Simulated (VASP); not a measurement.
Here is a VASP 6.6.1 calculation.

INCAR

```
PREC = Accurate
ENCUT = 520
EDIFF = 1E-8
ISMEAR = -1
SIGMA = 0.01
LREAL = False
LASPH = True
NELM = 120
ALGO = Normal
ISIF = 2
LWAVE = False
LCHARG = False
GGA = PS
LEFG = True
NBANDS = 16
GGA_COMPAT = False
```

The input KPOINTS:

```
regular mesh
0
Gamma
  7 7 4
```

Contents of POSCAR:

```
MgSe
1.0
    4.3481112297      0.0000000000      0.0000000000
   -2.1740556149      3.7655747834      0.0000000000
    0.0000000000      0.0000000000      6.8167178300
Mg Se
2 2
Direct
    0.6666666667      0.3333333333      0.4983122400
    0.3333333333      0.6666666667      0.9983122400
    0.6666666667      0.3333333333      0.8766877600
    0.3333333333      0.6666666667      0.3766877600
```

Potentials or basis: VASP PAW PBE potentials, release 64 (Mg, Se).

Run with:

```console
$ cat potpaw_PBE.64/Mg/POTCAR potpaw_PBE.64/Se/POTCAR > POTCAR
$ mpirun -np 1 vasp_std > vasp.out
```

**Question.** Predict the pressure.

**Answer.** -2.7 GPa.

**Question.** Predict the band gap on the k mesh.

**Answer.** 2.23 eV, direct.

**Question.** Predict the largest force.

**Answer.** 0.171 eV/Å.

Electric field gradients, principal values (V/Å²):
| atom | least | middle | greatest (by size) |
| --- | --- | --- | --- |
| 1 Mg | 1.117 | 1.117 | -2.233 |
| 2 Mg | 1.117 | 1.117 | -2.233 |
| 3 Se | 6.788 | 6.789 | -13.577 |
| 4 Se | 6.788 | 6.789 | -13.577 |

Caveat: the cell differs from its parent crystal (equal xx and yy strain of +3 %); without QUAD_EFG the Cq values of the log hold for a quadrupole moment of 1 mb, not for the nuclei; the PAW data sets were made with another functional, which shifts forces and pressure a little.

Time and hardware: the VASP run behind this (4 atoms in its input) took 48 s of wall time on one MPI rank of Intel Xeon 6975P-C. The host was shared with other jobs, which can slow a run.
